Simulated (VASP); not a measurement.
Crystal: LaTl3.

```
La Tl
1.0
     4.90177    0.00000    0.00000
     0.00000    4.90177    0.00000
     0.00000    0.00000    4.90177
La Tl
1 3
Direct
  0.00000 0.00000 0.00000
  0.00000 0.50000 0.50000
  0.50000 0.00000 0.50000
  0.50000 0.50000 0.00000
```

- Program: VASP 6.6.1
- Task: relaxation of cell and atoms
- Functional: PBEsol
- Potentials or basis: VASP PAW PBE potentials, release 64 (La, Tl_d)
- Cutoff: 600 eV
- k mesh: 10 × 10 × 10
- Occupations: gaussian, width 0.1 eV
- Spin: no spin polarisation

At the start: pressure -3.1 GPa; volume 29.44 Å³/atom.

Problem. Where does the relaxation end?

Solution. Over 3 steps the energy falls by 20.1 meV/atom and the volume is 27.51 Å³/atom (-6.6 %); space group Pm-3m (No. 221, to 0.1 Å) before and after.

The path:
```csv
step,energy change (eV),largest force (eV/Å),pressure (GPa),volume (Å³)
1,0.0000,0.0000,-3.11,117.78
2,-0.0752,0.0000,0.93,108.29
3,-0.0802,0.0000,-0.02,110.05
```

Final structure:
```
CELL_PARAMETERS angstrom
4.79218 0.00000 0.00000
0.00000 4.79218 0.00000
0.00000 0.00000 4.79218
ATOMIC_POSITIONS crystal
La 0.00000 0.00000 0.00000
Tl 0.00000 0.50000 0.50000
Tl 0.50000 0.00000 0.50000
Tl 0.50000 0.50000 0.00000
```

Caveat: the PAW data sets were made with another functional, which shifts forces and pressure a little.

The PBEsol cell relaxation behind this (4 atoms in its input) took 9.3 min of wall time on one MPI rank of Intel Xeon Platinum 8375C (Ice Lake). The command was `mpirun -np 1 vasp_std > vasp.out`. The host was shared with other jobs, which can slow a run.
